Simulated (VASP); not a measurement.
# S in VASP: notebook, part 2 of 2

VASP 6.6.1. The steps go on from the part before.

**3. Electric field gradients, PBE, non-collinear spin, zero start, spin-orbit coupling**

This run uses another cell than the first one, of 16.65 Å³/atom.

INCAR reads:

```
SYSTEM = S
PREC = Accurate
ENCUT = 520
EDIFF = 1E-8
ISMEAR = -1
SIGMA = 0.03
LREAL = .False.
LASPH = .True.
NELM = 150
ALGO = Normal
ISIF = 2
LWAVE = .False.
LCHARG = .False.
MAGMOM = 0 0 0
LORBIT = 11
LSORBIT = .True.
GGA_COMPAT = .False.
LORBMOM = .True.
GGA = PE
LEFG = .True.
NBANDS = 17
```

KPOINTS reads:

```
regular mesh
0
Gamma
  16 16 16
  0 0 0
```

POSCAR reads:

```
S
1.0
    0.0000000000      2.0266521619      2.0266521619
    2.0266521619      0.0000000000      2.0266521619
    2.0266521619      2.0266521619      0.0000000000
S
1
Direct
    0.0000000000      0.0000000000      0.0000000000
```

Potentials or basis: VASP PAW PBE potentials, release 64 (S).

Started as:

```
$ cat potpaw_PBE.64/S/POTCAR > POTCAR
$ mpirun -np 1 vasp_ncl > vasp.out
```

OUTCAR:

```text
SYSTEM = S
   PREC = Accurate
   ENCUT = 520
   EDIFF = 1E-8
   ISMEAR = -1
   LREAL = .False.
   LASPH = .True.
   NELM = 150
   ISIF = 2
   LORBIT = 11
   LSORBIT = .True.
   GGA = PE

 ion  position               nearest neighbor table
   1  0.000  0.000  0.000-

  LATTYP: Found a face centered cubic cell.
 ALAT       =     4.0533043238

  Lattice vectors:

 A1 = (   0.0000000000,   2.0266521619,   2.0266521619)
 A2 = (   2.0266521619,   0.0000000000,   2.0266521619)
 A3 = (   2.0266521619,   2.0266521619,   0.0000000000)

Analysis of symmetry for initial positions (statically):
=====================================================================
 Subroutine PRICEL returns:
 Original cell was already a primitive cell.

 Routine SETGRP: Setting up the symmetry group for a
 face centered cubic supercell.

 Subroutine GETGRP returns: Found 48 space group operations
 (whereof 48 operations were pure point group operations)
 out of a pool of 48 trial point group operations.

The static configuration has the point symmetry O_h .

Analysis of symmetry for dynamics (positions and initial velocities):
=====================================================================
 Subroutine PRICEL returns:
 Original cell was already a primitive cell.

 Routine SETGRP: Setting up the symmetry group for a
 face centered cubic supercell.

 Subroutine GETGRP returns: Found 48 space group operations
 (whereof 48 operations were pure point group operations)
 out of a pool of 48 trial point group operations.

The dynamic configuration has the point symmetry O_h .

Analysis of structural, dynamic, and magnetic symmetry:
=====================================================================
 Subroutine PRICEL returns:
 Original cell was already a primitive cell.

 Routine SETGRP: Setting up the symmetry group for a
 face centered cubic supercell.

 Subroutine GETGRP returns: Found 48 space group operations
 (whereof 48 operations were pure point group operations)
 out of a pool of 48 trial point group operations.

The overall configuration has the point symmetry O_h .

 Subroutine INISYM returns: Found 48 space group operations
 (whereof 48 operations are pure point group operations),
 and found     1 'primitive' translations

----------------------------------------------------------------------------------------

                                     Primitive cell

  volume of cell :      16.6482

  direct lattice vectors                    reciprocal lattice vectors
     0.000000000  2.026652162  2.026652162    -0.246712292  0.246712292  0.246712292
     2.026652162  0.000000000  2.026652162     0.246712292 -0.246712292  0.246712292
     2.026652162  2.026652162  0.000000000     0.246712292  0.246712292 -0.246712292

  length of vectors
     2.866118974  2.866118974  2.866118974     0.427318225  0.427318225  0.427318225

  position of ions in fractional coordinates (direct lattice)
     0.000000000  0.000000000  0.000000000

[... 140 lines left out ...]
      6       9.7107      0.00000
[... 457 lines left out ...]
      4       8.6100      0.00000
      5       9.1855      0.00000
      6       9.1855      0.00000
[... 9 lines left out ...]
     16      21.1380      0.00000
     17      22.8875      0.00000

 [... further k-points ...]

------------------------ aborting loop because EDIFF is reached ----------------------------------------

  FORCE on cell =-STRESS in cart. coord.  units (eV):
  Direction    XX          YY          ZZ          XY          YZ          ZX
  --------------------------------------------------------------------------------------
  -------------------------------------------------------------------------------------
  Total       -0.3818107     -0.3818107     -0.3818107      0.0000000      0.0000000     -0.0000000
  in kB      -36.7443861    -36.7443861    -36.7443861      0.0000000      0.0000000     -0.0000000
  external PRESSURE =     -36.7443861 kB  Pullay stress =       0.0000000 kB

 VOLUME and BASIS-vectors are now :
 -----------------------------------------------------------------------------
  energy-cutoff  :      520.00
  volume of cell :       16.65
      direct lattice vectors                 reciprocal lattice vectors
     0.000000000  2.026652162  2.026652162    -0.246712292  0.246712292  0.246712292
     2.026652162  0.000000000  2.026652162     0.246712292 -0.246712292  0.246712292
     2.026652162  2.026652162  0.000000000     0.246712292  0.246712292 -0.246712292

 POSITION                                       TOTAL-FORCE (eV/Angst)
 -----------------------------------------------------------------------------------
      0.00000      0.00000      0.00000        -0.000000     -0.000000      0.000000
 -----------------------------------------------------------------------------------
    total drift:                               -0.000000     -0.000000      0.000000

  FREE ENERGIE OF THE ION-ELECTRON SYSTEM (eV)
  ---------------------------------------------------
  free  energy   TOTEN  =        -2.8278658267 eV

  energy  without entropy=       -2.8260734166  energy(sigma->0) =       -2.82696962

 Electric field gradients (V/A^2)
---------------------------------------------------------------------
 ion       V_xx      V_yy      V_zz      V_xy      V_xz      V_yz
---------------------------------------------------------------------
   1       0.000     0.000    -0.000    -0.000    -0.000    -0.000
---------------------------------------------------------------------

 Electric field gradients after diagonalization (V/A^2)
 (convention: |V_zz| > |V_xx| > |V_yy|)
----------------------------------------------------------------------
 ion       V_xx      V_yy      V_zz     asymmetry (V_yy - V_xx)/ V_zz
----------------------------------------------------------------------
   1       0.000     0.000    -0.000       0.000
----------------------------------------------------------------------

           NMR quadrupolar parameters

 Cq : quadrupolar parameter    Cq=e*Q*V_zz/h
 eta: asymmetry parameters     (V_yy - V_xx)/ V_zz
 Q  : nuclear electric quadrupole moment in mb (millibarn)
----------------------------------------------------------------------
 ion       Cq(MHz)       eta       Q (mb)
----------------------------------------------------------------------
   1      -0.000       0.000       1.000
----------------------------------------------------------------------

 orbital moment (x)

 # of ion     p       tot
 --------------------------------
  1         0.000   0.000
 --------------------------------
            0.000   0.000

 orbital moment (y)

 # of ion     p       tot
 --------------------------------
  1         0.000   0.000
 --------------------------------
            0.000   0.000

 orbital moment (z)

 # of ion     p       tot
 --------------------------------
  1         0.000   0.000
 --------------------------------
            0.000   0.000

 Spin-Orbit-Coupling matrix elements

 Ion:    1  E_soc:     -0.0026741
 l=   1
     0.0000000    -0.0004457    -0.0004457
    -0.0004457     0.0000000    -0.0004457
    -0.0004457    -0.0004457     0.0000000
 l=   2
     0.0000000     0.0000000     0.0000000     0.0000000     0.0000000
     0.0000000     0.0000000     0.0000000     0.0000000     0.0000000
     0.0000000     0.0000000     0.0000000     0.0000000     0.0000000
     0.0000000     0.0000000     0.0000000     0.0000000     0.0000000
     0.0000000     0.0000000     0.0000000     0.0000000     0.0000000
 l=   3
     0.0000000     0.0000000     0.0000000     0.0000000     0.0000000     0.0000000     0.0000000
     0.0000000     0.0000000     0.0000000     0.0000000     0.0000000     0.0000000     0.0000000
     0.0000000     0.0000000     0.0000000     0.0000000     0.0000000     0.0000000     0.0000000
     0.0000000     0.0000000     0.0000000     0.0000000     0.0000000     0.0000000     0.0000000
     0.0000000     0.0000000     0.0000000     0.0000000     0.0000000     0.0000000     0.0000000
     0.0000000     0.0000000     0.0000000     0.0000000     0.0000000     0.0000000     0.0000000
     0.0000000     0.0000000     0.0000000     0.0000000     0.0000000     0.0000000     0.0000000

 total charge

# of ion       s       p       d       tot
------------------------------------------
    1        1.440   2.015   0.000   3.455

 magnetization (x)

# of ion       s       p       d       tot
------------------------------------------
    1       -0.000  -0.000   0.000  -0.000

 magnetization (y)

# of ion       s       p       d       tot
------------------------------------------
    1       -0.000  -0.000   0.000  -0.000

 magnetization (z)

# of ion       s       p       d       tot
------------------------------------------
    1        0.000  -0.000   0.000  -0.000
```

stdout:

```text
POSCAR found type information on POSCAR S
 POSCAR found :  1 types and       1 ions
 scaLAPACK will be used
 LDA part: xc-table for (Slater+PW92), standard interpolation
 POSCAR, INCAR and KPOINTS ok, starting setup
 FFT: planning ... GRIDC
 FFT: planning ... GRID_SOFT
 FFT: planning ... GRID
 WAVECAR not read
 entering main loop
ion   1
```

It took 65 s on 1 thread of AMD EPYC 7R13 (Zen 3), shared host; peak memory 0.19 GiB.

What came out:

| Quantity | Value |
| --- | --- |
| Free energy | -2.8279 eV |
| Pressure | -3.7 GPa |
| Net moment | 0.00 μB per cell |
| Largest electric field gradient by atom | zero within the noise of the run |
| Valence electrons inside the program's atomic spheres | S 3.46 |

Moments on the atoms (μB; x, y, z):
```
S   0.00 0.00 0.00
```

Caveat: the cell stands under tension.
